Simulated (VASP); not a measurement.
Crystal: AlBO3.

```
CELL_PARAMETERS angstrom
4.40886 -0.00325 -0.00127
-2.20724 3.82634 -0.00315
-2.20667 1.27204 4.52667
ATOMIC_POSITIONS crystal
Al 0.98750 0.02332 0.98504
Al 0.48558 0.48178 0.50297
B 0.24822 0.76658 0.71727
B 0.71609 0.24940 0.22898
O 0.91436 0.74975 0.73635
O 0.21423 0.45014 0.72108
O 0.56766 0.08905 0.72623
O 0.02984 0.25087 0.24103
O 0.72617 0.55835 0.23871
O 0.42650 0.93315 0.24866
```

| Property | Result |
| --- | --- |
| Program | VASP 6.6.1 |
| Task | relaxation of cell and atoms |
| Functional | PBEsol |
| Potentials or basis | VASP PAW PBE potentials, release 64 (Al, B, O) |
| Cutoff | 600 eV |
| k mesh | 5 × 5 × 4, shifted |
| Occupations | fermi-dirac, width 0.1 eV |
| Spin | no spin polarisation |

At the start: pressure 11.7 GPa; volume 7.63 Å³/atom.

How do energy, volume and symmetry change on relaxing?

Over 24 steps the energy falls by 90.0 meV/atom and the volume is 7.93 Å³/atom (+3.9 %); space group P1 (No. 1, to 0.1 Å) before, R-3c (No. 167, to 0.1 Å).

Step by step:
| step | energy change (eV) | largest force (eV/Å) | pressure (GPa) | volume (Å³) |
| --- | --- | --- | --- | --- |
| 1 | 0.0000 | 3.7682 | 11.66 | 76.34 |
| 2 | 0.5425 | 8.0634 | -6.16 | 82.63 |
| 3 | -0.6855 | 2.1084 | -0.50 | 78.93 |
| 4 | -0.7876 | 1.8801 | 1.05 | 79.77 |
| 5 | -0.8383 | 1.0604 | 0.24 | 79.46 |
| 6 | -0.8496 | 1.4571 | -0.79 | 79.72 |
| 7 | -0.8699 | 0.6388 | -0.43 | 79.60 |
| 8 | -0.8881 | 0.4564 | -0.64 | 79.50 |
| 9 | -0.8881 | 0.4448 | -0.64 | 79.50 |
| 10 | -0.8949 | 0.2966 | 0.55 | 79.17 |
| 11 | -0.8956 | 0.1923 | 0.26 | 79.25 |
| 12 | -0.8978 | 0.2446 | 0.13 | 79.27 |
| 13 | -0.8978 | 0.2114 | 0.14 | 79.27 |
| 14 | -0.8995 | 0.0690 | -0.11 | 79.34 |
| 15 | -0.8995 | 0.0774 | -0.13 | 79.34 |
| 16 | -0.8997 | 0.0886 | 0.09 | 79.31 |
| 17 | -0.8998 | 0.0470 | 0.02 | 79.32 |
| 18 | -0.9000 | 0.0299 | 0.03 | 79.32 |
| 19 | -0.9000 | 0.0393 | 0.04 | 79.32 |
| 20 | -0.9000 | 0.0274 | -0.05 | 79.33 |
| 21 | -0.9000 | 0.0194 | -0.03 | 79.33 |
| 22 | -0.9001 | 0.0143 | 0.00 | 79.32 |
| 23 | -0.9001 | 0.0158 | 0.01 | 79.32 |
| 24 | -0.9001 | 0.0087 | 0.01 | 79.32 |

Final structure:
```
Al B O
1.0
     4.47580    0.00003    0.00012
    -2.23795    3.87607   -0.00012
    -2.23777    1.29197    4.57200
Al B O
2 2 6
Direct
  0.98159 0.00520 0.98464
  0.48162 0.50523 0.48465
  0.23166 0.75526 0.73464
  0.73156 0.25520 0.23461
  0.92253 0.75528 0.73463
  0.23173 0.44618 0.73468
  0.54074 0.06433 0.73463
  0.04064 0.25525 0.23458
  0.73161 0.56434 0.23466
  0.42246 0.94611 0.23462
```

Caveat: the PAW data sets were made with another functional, which shifts forces and pressure a little.

Cost: the PBEsol cell relaxation behind this (10 atoms in its input) took 35 min on one MPI rank of virtual AMD Turin. Command: `mpirun -np 1 vasp_std > vasp.out`. The host was shared with other jobs, which can slow a run.
